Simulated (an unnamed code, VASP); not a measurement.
Ge: VASP beside the unnamed code

```
Ge
1.0
     7.43323    0.00000    0.00000
     0.00000    7.43323    0.00000
     0.00000    0.00000    4.02402
Ge
8
Direct
  0.10691 0.32995 0.23881
  0.89309 0.67005 0.73881
  0.67005 0.10691 0.98881
  0.32995 0.89309 0.48881
  0.32995 0.10691 0.01119
  0.67005 0.89309 0.51119
  0.89309 0.32995 0.76119
  0.10691 0.67005 0.26119
```

Alike in both runs: functional PBE; k mesh 4 × 4 × 4; occupations gaussian, width 0.1 eV; no spin polarisation.

The unnamed code relaxed the structure, and its values are those at the end. VASP's run is a single point on that final structure, the one shown.

```csv
,VASP,unnamed code
version,VASP 6.6.1,unnamed code
potentials or method,"VASP PAW PBE potentials, release 64 (Ge_d)","scalar-relativistic, plane waves, PAW"
plane-wave cutoff (eV),520,420
valence electrons in the cell,112,112
```

```tsv
	VASP	unnamed code	unnamed code less VASP
gap on the k mesh at the Fermi level (eV)	none	none	-
pressure (GPa)	0.1	0.1	+0.02
rms of the force components (eV/Å)	0.017	0.017	+0.0003
```

A gap of «none» marks a metal or a gap that the smearing closes.

The k mesh is coarse, so the values compare programs but aren't converged.

How long it took:

|  | VASP | unnamed code |
| --- | --- | --- |
| wall time | not given | 156 s |
| run on | 1 core | 1 thread |
| processor | AMD EPYC 7R43 (Zen 3) | Arm Neoverse V1 |
| launch command | `mpirun -np 1 vasp_std > vasp.out` | `dft run input.yaml --threads 1 --pin off --max-ram 2560MiB --backend cpu --events-out ev --progress --plain --runs-dir out` |

Each run was timed once on a shared host, so it is rough. The unnamed code's time covers its whole relaxation, of 5 steps. The unnamed code was a development build.
